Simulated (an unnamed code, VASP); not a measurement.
**One calculation of Ca2Al2O3, two programs**

File INCAR:

```
ALGO = Normal
EDIFF = 1E-6
EDIFFG = -0.01
ENCUT = 600
GGA = PE
IBRION = 2
ISIF = 3
ISMEAR = 0
LASPH = True
LCHARG = False
LREAL = False
LWAVE = False
NELM = 60
NSW = 100
PREC = Accurate
SIGMA = 0.1
```

File KPOINTS:

```
k-points
0
Gamma
  6 6 6
```

The input POSCAR:

```
Ca2Al2O3
1.0
    2.6890164961      1.5525043979      4.1661641358
   -2.6890164961      1.5525043979      4.1661641358
    0.0000000000     -3.1050087958      4.1661641358
Ca Al O
2 2 3
Direct
    0.0000000000      0.0000000000      0.0000000000
    0.5000000000      0.5000000000      0.5000000000
    0.7565436291      0.7565436291      0.7565436291
    0.2434563709      0.2434563709      0.2434563709
    0.5000000000      0.0000000000      0.0000000000
    0.0000000000      0.0000000000      0.5000000000
    0.0000000000      0.5000000000      0.0000000000
```

Input for the unnamed code:

```yaml
crystal:
  lattice:
    - [2.6890164961, 1.5525043979, 4.1661641358]
    - [-2.6890164961, 1.5525043979, 4.1661641358]
    - [0.0, -3.1050087958, 4.1661641358]
  atoms:
    - { symbol: Ca, position: [0.0, 0.0, 0.0] }
    - { symbol: Ca, position: [0.5, 0.5, 0.5] }
    - { symbol: Al, position: [0.7565436291, 0.7565436291, 0.7565436291] }
    - { symbol: Al, position: [0.2434563709, 0.2434563709, 0.2434563709] }
    - { symbol: O, position: [0.5, 0.0, 0.0] }
    - { symbol: O, position: [0.0, 0.0, 0.5] }
    - { symbol: O, position: [0.0, 0.5, 0.0] }
basis:
  ecutwfc: 420
kpoints:
  mp_grid: { grid: [6, 6, 6] }
hamiltonian:
  xc: pbe
scf:
  occupations: { method: gaussian, width: 0.1 }
output:
  forces: true
  stress: true
  eigenvalues: true
relax:
  adjacent_minimum: "off"
  f_tol: 0.01
  max_steps: 80
  cell: { stress_tol: 0.05 }
```

Change from the starting cell: species swapped into the Ni3Pb2S2 type (R-3m, No. 166).

Alike in both runs: task relaxation of cell and atoms; functional PBE; k mesh 6 × 6 × 6; occupations gaussian, width 0.1 eV; no spin polarisation.

```csv
,VASP,unnamed code
version,VASP 6.6.1,unnamed code
potentials or method,"VASP PAW PBE potentials, release 64 (Ca_sv, Al, O)","scalar-relativistic, plane waves, PAW"
plane-wave cutoff (eV),600,420
valence electrons in the cell,44,44
```

VASP gave:

- gap on the k mesh at the Fermi level, each at its own relaxed structure (eV): none
- relaxed volume (Å³/atom): 15.05
- relaxed length of the cell vector where the two differ most in proportion (Å): 5.210

Problem. Estimate the unnamed code's values.

Solution. gap on the k mesh at the Fermi level, each at its own relaxed structure (eV): none; relaxed volume (Å³/atom): 15.05; relaxed length of the cell vector where the two differ most in proportion (Å): 5.212.

A gap of «none» marks a metal or a gap that the smearing closes.

Cost of the runs:

|  | unnamed code | VASP |
| --- | --- | --- |
| wall time | 23 s | not given |
| run on | 1 thread | 1 core |
| processor | Intel Xeon 6975P-C (Granite Rapids) | AMD EPYC 9R14 (Zen 4) |
| launch command | `dft run input.yaml --threads 1 --pin off --max-ram 2560MiB --backend cpu --events-out ev --progress --plain --runs-dir out` | `mpirun -np 1 vasp_std > vasp.out` |

Each time is that of a single run on a shared host, so it is rough. The unnamed code's time covers its whole relaxation, of 8 steps. The unnamed code was a development build. These times show the scale of the cost.
